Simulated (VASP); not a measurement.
# Hf2Se3S3 in VASP: a series of runs

Runs on Hf2Se3S3. Level: PBE+D3(BJ). Tasks: single point.

All numbers are computed with VASP 6.6.1; they aren't measurements. Logs are shortened: lines on timing, memory, paths and dates and some standing lists are left out, and cuts for length are marked.

## (1) The cell of the first run

The cell holds a disordered packing, 16 atoms: a = 7.367 Å, b = 7.510 Å, c = 7.374 Å, α = 90.64°, β = 90.28°, γ = 90.68°.

## (2) Single point, PBE+D3(BJ)

File INCAR:

```
  PREC = Accurate
  ENCUT = 400
  EDIFF = 1E-6
  ISMEAR = -1
  SIGMA = 0.05
  LREAL = Auto
  LASPH = T
  NELM = 120
  ALGO = Normal
  ISIF = 2
  LWAVE = F
  LCHARG = F
  GGA = PE
  IVDW = 12
  ISYM = -1
  NBANDS = 70
  GGA_COMPAT = F
```

File KPOINTS:

```
explicit points
1
Reciprocal
  0.25000000   0.25000000   0.25000000 1
```

File POSCAR:

```
Hf2Se3S3
1.0
    7.3673110000     -0.0439010000     -0.0180960000
   -0.0439010000      7.5102110000     -0.0415870000
   -0.0180960000     -0.0415870000      7.3739650000
Hf Se S
4 6 6
Direct
    0.0165119484      0.6266358266      0.9931321486
    0.4728209279      0.7190899271      0.5521140879
    0.4569468760      0.8614426237      0.0274952112
    0.8766331974      0.2296508584      0.2074765807
    0.6461864451      0.1616029836      0.9722575267
    0.1422596176      0.3011505422      0.9528644735
    0.5990661064      0.9773174414      0.3531776189
    0.7538422864      0.7864445945      0.7832595356
    0.4712854574      0.3951532511      0.4114119907
    1.0054975735      0.1595617894      0.5263269056
    0.2702309663      0.6442672812      0.2588744648
    0.2595199435      0.8190587784      0.7662265105
    0.5751257131      0.5575233845      0.8640118579
    0.2571429101      0.3179880778      0.6213414938
    0.8007075070      0.5416705424      0.2186309612
    0.1214777053      0.9158095471      0.1343434682
```

Potentials or basis: VASP PAW PBE potentials, release 64 (Hf_pv, Se, S).

Run with:

```console
$ cat potpaw_PBE.64/Hf_pv/POTCAR potpaw_PBE.64/Se/POTCAR potpaw_PBE.64/S/POTCAR > POTCAR
$ mpirun -np 1 vasp_std > vasp.out
```

OUTCAR:

```text
PREC = Accurate
   ENCUT = 400
   EDIFF = 1E-6
   ISMEAR = -1
   LREAL = Auto
   LASPH = T
   NELM = 120
   ISIF = 2
   GGA = PE
   IVDW = 12
   ISYM = -1
 IVDW          = 12

 ion  position               nearest neighbor table
   1  0.017  0.627  0.993-  15 2.39  16 2.51   6 2.64  11 2.70   8 2.77  12 2.85   4 3.54   3 3.68

   2  0.473  0.719  0.552-  12 2.36   7 2.61   9 2.63  11 2.67   8 2.71  13 2.72   3 3.66
   3  0.457  0.861  0.027-  12 2.42  16 2.63   5 2.67  13 2.72  11 2.74   7 2.74   8 2.90   2 3.66
                             1 3.68
   4  0.877  0.230  0.207-  15 2.42   5 2.47  10 2.59   6 2.77   7 2.98  16 3.03   1 3.54
   5  0.646  0.162  0.972-   4 2.47   3 2.67
   6  0.142  0.301  0.953-  14 2.59   1 2.64   4 2.77
   7  0.599  0.977  0.353-   2 2.61   3 2.74   4 2.98
   8  0.754  0.786  0.783-  13 2.24   2 2.71   1 2.77   3 2.90
   9  0.471  0.395  0.411-  14 2.29   2 2.63  11 2.66
  10  0.005  0.160  0.526-  14 2.29   4 2.59
  11  0.270  0.644  0.259-  16 2.51   9 2.66   2 2.67   1 2.70   3 2.74
  12  0.260  0.819  0.766-   2 2.36   3 2.42   1 2.85
  13  0.575  0.558  0.864-   8 2.24   2 2.72   3 2.72
  14  0.257  0.318  0.621-   9 2.29  10 2.29   6 2.59
  15  0.801  0.542  0.219-   1 2.39   4 2.42
  16  0.121  0.916  0.134-  11 2.51   1 2.51   3 2.63   4 3.03

IMPORTANT INFORMATION: All symmetrisations will be switched off!
NOSYMM: (Re-)initialisation of all symmetry stuff for point group C_1.

----------------------------------------------------------------------------------------

                                     Primitive cell

  volume of cell :     407.9724

  direct lattice vectors                    reciprocal lattice vectors
     7.367311000 -0.043901000 -0.018096000     0.135740303  0.000795340  0.000337598
    -0.043901000  7.510211000 -0.041587000     0.000795340  0.133160870  0.000752940
    -0.018096000 -0.041587000  7.373965000     0.000337598  0.000752940  0.135617327

  length of vectors
     7.367464023  7.510454450  7.374104472     0.135743053  0.133165374  0.135619837

  position of ions in fractional coordinates (direct lattice)
     0.016511948  0.626635827  0.993132149
     0.472820928  0.719089927  0.552114088
     0.456946876  0.861442624  0.027495211
     0.876633197  0.229650858  0.207476581
     0.646186445  0.161602984  0.972257527
     0.142259618  0.301150542  0.952864474
     0.599066106  0.977317441  0.353177619
     0.753842286  0.786444594  0.783259536
     0.471285457  0.395153251  0.411411991
     0.005497574  0.159561789  0.526326906
     0.270230966  0.644267281  0.258874465
     0.259519944  0.819058778  0.766226510
     0.575125713  0.557523385  0.864011858
     0.257142910  0.317988078  0.621341494
     0.800707507  0.541670542  0.218630961
     0.121477705  0.915809547  0.134343468

  ion indices of the primitive-cell ions
   primitive index   ion index
                 1           1
                 2           2
                 3           3
                 4           4
                 5           5
                 6           6
                 7           7
                 8           8
                 9           9
                10          10
                11          11
                12          12
                13          13
                14          14
                15          15
                16          16

----------------------------------------------------------------------------------------

 KPOINTS: explicit points

Read explicit list of k-points.

 Found      1 k-points:

 Following reciprocal coordinates:
            Coordinates               Weight
  0.250000  0.250000  0.250000      1.000000
   k-points           NKPTS =      1   k-points in BZ     NKDIM =      1   number of bands    NBANDS=     70
   number of dos      NEDOS =    301   number of ions     NIONS =     16
   total plane-waves  NPLWV = 115200
   dimension x,y,z NGX =    48 NGY =   50 NGZ =   48
   dimension x,y,z NGXF=    96 NGYF=  100 NGZF=   96
   ions per type =               4   6   6
   NGX,Y,Z   is equivalent  to a cutoff of  10.83, 11.07, 10.82 a.u.
   NGXF,Y,Z  is equivalent  to a cutoff of  21.66, 22.14, 21.64 a.u.
 SYSTEM =  unknown system
   PREC   = accura    normal or accurate (medium, high low for compatibility)
   ISTART =      0    job   : 0-new  1-cont  2-samecut
   ICHARG =      2    charge: 1-file 2-atom 10-const
   ISPIN  =      1    spin polarized calculation?
   LNONCOLLINEAR =      F non collinear calculations
   LSORBIT =      F    spin-orbit coupling
   LASPH  =      T    aspherical Exc in radial PAW
   ENCUT  =  400.0 eV  29.40 Ry    5.42 a.u.  12.01 12.25 12.03*2*pi/ulx,y,z
   NELM   =    120;   NELMIN=  2; NELMDL= -5     # of ELM steps
   EDIFF  = 0.1E-05   stopping-criterion for ELM
   LREAL  =      T    real-space projection
   EDIFFG = 0.1E-04   stopping-criterion for IOM
   NSW    =      0    number of steps for IOM
   IBRION =     -1    ionic relax: 0-MD 1-quasi-New 2-CG
   NFREE  =      0    steps in history (QN), initial steepest desc. (CG)
   ISIF   =      2    stress and relaxation
   ISYM   =     -1    0-nonsym 1-usesym 2-fastsym
   POTIM  = 0.5000    time-step for ionic-motion
   TEBEG  =    0.0;   TEEND  =   0.0 temperature during run
   PSTRESS=    0.0 pullay stress
   NELECT =     112.0000    total number of electrons
   NUPDOWN=      -1.0000    fix difference up-down
   EMIN   =  10.00;   EMAX   =-10.00  energy-range for DOS
   EFERMI =   0.00;   METHOD = LEGACY
   ISMEAR =    -1;   SIGMA  =   0.05  broadening in eV -4-tet -1-fermi 0-gaus
   EFERMI_NEDOS =   21; number of points for ismear=-14 and -15
   IALGO  =     38    algorithm
   IMIX   =      4    mixing-type and parameters
     AMIX     =   0.40;   BMIX     =  1.00
     AMIX_MAG =   1.60;   BMIX_MAG =  1.00
  volume/ion in A,a.u.               =      25.50       172.07
  Fermi-wavevector in a.u.,A,eV,Ry     =   1.063989  2.010648 15.402789  1.132073
  Thomas-Fermi vector in A             =   2.199493
   LORBIT       =      0    0 simple, 1 ext, 2 COOP (PROOUT), +10 PAW based schemes
   GGA     = PE    functional components
   LHFCALC =     F    Hartree Fock is set to
   AEXX    =    0.0000 exact exchange contribution
   IVDW    =    12    specifies the selected vdW correction
   LEPSILON=     F    determine dielectric tensor
   LRPA    =     F    only Hartree local field effects (RPA)
 non-spin polarized calculation
  energy-cutoff  :      400.00
  volume of cell :      407.97
 maximum number of plane-waves:      7418
 NGX is ok and might be reduce to    48

 number of electron     112.0000006 magnetization

 Free energy of the ion-electron system (eV)
  ---------------------------------------------------
  ext. energy  EPLUGINS =         0.00000000
  ---------------------------------------------------
  free energy    TOTEN  =       -96.91185562 eV

  energy without entropy =      -96.91173388  energy(sigma->0) =      -96.91179475

 E-fermi :   3.4263     XC(G=0):  -9.0864

 val. band max:        2.9368242566   @ k =   0.2500   0.2500   0.2500
 cond. band min:       3.9165499190   @ k =   0.2500   0.2500   0.2500
 fundamental gap:      0.9797256624
 Fermi energy:         3.4262773689

 k-point     1 :       0.2500    0.2500    0.2500
  band No.  band energies     occupation
      1     -28.7205      2.00000
      2     -28.6404      2.00000
      3     -28.5969      2.00000
      4     -28.5665      2.00000
      5     -28.5264      2.00000
      6     -28.4748      2.00000
      7     -28.4612      2.00000
      8     -28.4311      2.00000
      9     -28.2952      2.00000
     10     -28.0223      2.00000
     11     -27.9778      2.00000
     12     -27.8802      2.00000
     13     -12.2520      2.00000
     14     -11.8623      2.00000
     15     -10.9146      2.00000
     16     -10.1197      2.00000
     17      -9.6685      2.00000
     18      -9.4359      2.00000
     19      -9.2145      2.00000
     20      -8.9793      2.00000
     21      -8.7536      2.00000
     22      -8.6506      2.00000
     23      -8.3506      2.00000
     24      -7.5187      2.00000
     25      -2.8440      2.00000
     26      -2.5936      2.00000
     27      -2.4776      2.00000
     28      -2.2359      2.00000
     29      -2.0461      2.00000
     30      -1.7253      2.00000
     31      -1.5626      2.00000
     32      -1.2770      2.00000
     33      -0.9544      2.00000
     34      -0.8733      2.00000
     35      -0.5677      2.00000
     36      -0.4839      2.00000
     37      -0.4243      2.00000
     38      -0.2949      2.00000
     39      -0.1484      2.00000
     40       0.0224      2.00000
     41       0.1484      2.00000
     42       0.3731      2.00000
     43       0.4693      2.00000
     44       0.6195      2.00000
     45       0.9112      2.00000
     46       0.9601      2.00000
     47       1.1987      2.00000
     48       1.5165      2.00000
     49       1.5743      2.00000
     50       1.6836      2.00000
     51       1.7618      2.00000
     52       2.0304      2.00000
     53       2.2128      2.00000
     54       2.2898      2.00000
     55       2.6147      2.00000
     56       2.9368      1.99989
     57       3.9165      0.00011
     58       4.1207      0.00000
     59       4.2492      0.00000
     60       4.5110      0.00000
     61       4.5820      0.00000
     62       4.7465      0.00000
     63       4.9929      0.00000
     64       5.2076      0.00000
     65       5.3523      0.00000
     66       5.5303      0.00000
     67       5.6041      0.00000
     68       5.7570      0.00000
 [bands above 68 left out]

------------------------ aborting loop because EDIFF is reached ----------------------------------------

 Edisp (eV)   -4.96896

 E8    (eV) :    -2.1362

  FORCE on cell =-STRESS in cart. coord.  units (eV):
  Direction    XX          YY          ZZ          XY          YZ          ZX
  --------------------------------------------------------------------------------------
  -------------------------------------------------------------------------------------
  Total      -7.61014    -3.88507     1.11402    -1.58615     1.67686     0.95372
  in kB     -29.88633   -15.25735     4.37494    -6.22908     6.58533     3.74543
  external pressure =      -13.59 kB  Pullay stress =        0.00 kB

 VOLUME and BASIS-vectors are now :
 -----------------------------------------------------------------------------
  energy-cutoff  :      400.00
  volume of cell :      407.97
      direct lattice vectors                 reciprocal lattice vectors
     7.367311000 -0.043901000 -0.018096000     0.135740303  0.000795340  0.000337598
    -0.043901000  7.510211000 -0.041587000     0.000795340  0.133160870  0.000752940
    -0.018096000 -0.041587000  7.373965000     0.000337598  0.000752940  0.135617327

 POSITION                                       TOTAL-FORCE (eV/Angst)
 -----------------------------------------------------------------------------------
      0.07617      4.66414      7.29696         0.868610     -0.222905      0.429719
      3.44186      5.35680      4.03281         0.730765     -0.374657     -0.506279
      3.32815      6.44841      0.15865         0.521706     -0.499837      0.644379
      6.44459      1.67761      1.50451         0.762139     -0.098277     -0.571393
      4.73597      1.14487      7.15098        -0.870648     -0.265957     -0.797471
      1.01761      2.21583      7.01129        -1.025277      0.715006      1.380423
      4.36421      7.29887      2.55283         0.053395     -0.449566      0.705555
      5.50509      5.84070      5.72938         0.349971      0.271760     -0.422412
      3.44731      2.92988      3.00878        -0.350582     -0.471697     -0.787652
      0.02397      1.17621      3.87438        -0.125769     -0.069675      0.233294
      1.95791      4.81595      1.87725         0.442348      0.629671      0.155327
      1.86214      6.10805      5.61137        -1.458982      0.416993     -0.624193
      4.19702      4.12594      6.33760        -0.495786      0.009594     -0.194442
      1.86925      2.35103      4.56387         0.046924      0.269507     -0.307261
      5.87132      4.02382      1.57516         0.503683      0.082457      0.379081
      0.85233      6.86700      0.95036         0.047501      0.057582      0.283325
 -----------------------------------------------------------------------------------
    total drift:                                0.020077      0.000958     -0.000524

  FREE ENERGIE OF THE ION-ELECTRON SYSTEM (eV)
  ---------------------------------------------------
  free  energy   TOTEN  =      -101.8808145350 eV

  energy  without entropy=     -101.8806928012  energy(sigma->0) =     -101.88075367
```

Run time: 96 s. Hardware: 1 thread of Intel Xeon 8259CL, shared host; peak memory 0.32 GiB.

Results:

| Property | Result |
| --- | --- |
| Free energy | -101.8808 eV |
| Pressure | -1.4 GPa |
| Largest force | 1.862 eV/Å |
| Dispersion energy per atom | -0.311 eV |

Forces on the atoms (eV/Å):
```
Hf   0.869 -0.223  0.430
Hf   0.731 -0.375 -0.506
Hf   0.522 -0.500  0.644
Hf   0.762 -0.098 -0.571
Se  -0.871 -0.266 -0.797
Se  -1.025  0.715  1.380
Se   0.053 -0.450  0.706
Se   0.350  0.272 -0.422
Se  -0.351 -0.472 -0.788
Se  -0.126 -0.070  0.233
S    0.442  0.630  0.155
S   -1.459  0.417 -0.624
S   -0.496  0.010 -0.194
S    0.047  0.270 -0.307
S    0.504  0.082  0.379
S    0.048  0.058  0.283
```

Caveat: the atoms stand as in a frame of molecular dynamics; spin-orbit coupling is left out, which moves the levels of the heavy elements.

## (3) Single point, PBE+D3(BJ)

File INCAR:

```
PREC = Accurate ; ENCUT = 400
EDIFF = 1E-6 ; ISMEAR = -1
SIGMA = 0.05 ; LREAL = Auto
LASPH = True ; NELM = 120
ALGO = Normal ; ISIF = 2
LWAVE = False ; LCHARG = True
GGA = PE ; IVDW = 12
LELF = True ; LVHAR = True
NBANDS = 70 ; ISYM = -1
GGA_COMPAT = False
```

KPOINTS is that of step 2.

File POSCAR:

```
Hf2Se3S3
1.0
    7.3673110000     -0.0439010000     -0.0180960000
   -0.0439010000      7.5102110000     -0.0415870000
   -0.0180960000     -0.0415870000      7.3739650000
Hf Se S
4 6 6
Direct
    0.0189959288      0.6274751691      1.0005044179
    0.4723930827      0.7194320215      0.5643771627
    0.4652625728      0.8637093102      0.0259376700
    0.8788026658      0.2294358437      0.2044696932
    0.6472409380      0.1600695435      0.9596633947
    0.1415063639      0.3096699762      0.9650513590
    0.6091006713      0.9797193089      0.3715969458
    0.7476952500      0.7990153003      0.7861333682
    0.4540698517      0.3939463325      0.4125317782
    1.0111212354      0.1690291621      0.5348171120
    0.2940862993      0.6600678689      0.2623004080
    0.2246111934      0.8045709642      0.7708911362
    0.5788913965      0.5579333476      0.8587600284
    0.2376262823      0.3360374235      0.6204324096
    0.8167642539      0.5483463110      0.2517308184
    0.1281351244      0.9312886573      0.1331680086
```

Potentials or basis: VASP PAW PBE potentials, release 64 (Hf_pv, Se, S).

Run with:

```console
$ cat potpaw_PBE.64/Hf_pv/POTCAR potpaw_PBE.64/Se/POTCAR potpaw_PBE.64/S/POTCAR > POTCAR
$ mpirun -np 1 vasp_std > vasp.out
```

It took 96 s on 1 thread of Intel Xeon 8259CL, shared host; peak memory 0.32 GiB.

Results (log left out):

```yaml
Free_energy: -102.1646 eV
Pressure: -2.3 GPa
Largest_force: 1.454 eV/Å
Dispersion_energy_per_atom: -0.310 eV
```

Forces on the atoms (eV/Å):
```
Hf   0.452  0.390  1.224
Hf  -0.409 -0.197 -0.240
Hf  -0.188 -0.434  0.463
Hf   0.449 -0.018 -0.117
Se  -0.415  0.165 -0.194
Se  -0.771  0.617  1.068
Se  -0.161 -0.180 -0.168
Se   0.508  0.257 -0.083
Se   0.119 -0.164 -0.777
Se  -1.096 -0.639 -0.445
S   -0.403  0.056 -0.110
S    0.994  0.262 -0.803
S   -0.376 -0.136  0.234
S    0.858  0.605  0.025
S    0.465 -0.345 -0.386
S   -0.026 -0.237  0.309
```

Stress tensor (GPa, compression positive):
```
-4.10  0.09  0.29
 0.09 -1.18  0.09
 0.29  0.09 -1.53
```

Levels at points of the mesh, in eV from the Fermi level:
```
           k point  band 53  band 54  band 55  band 56  band 57  band 58  band 59  band 60
(0.25, 0.25, 0.25)    -1.22    -1.17    -0.61    -0.52     0.51     0.71     0.94     1.11
```

Caveat: the atoms stand as in a frame of molecular dynamics; spin-orbit coupling is left out, which moves the levels of the heavy elements.
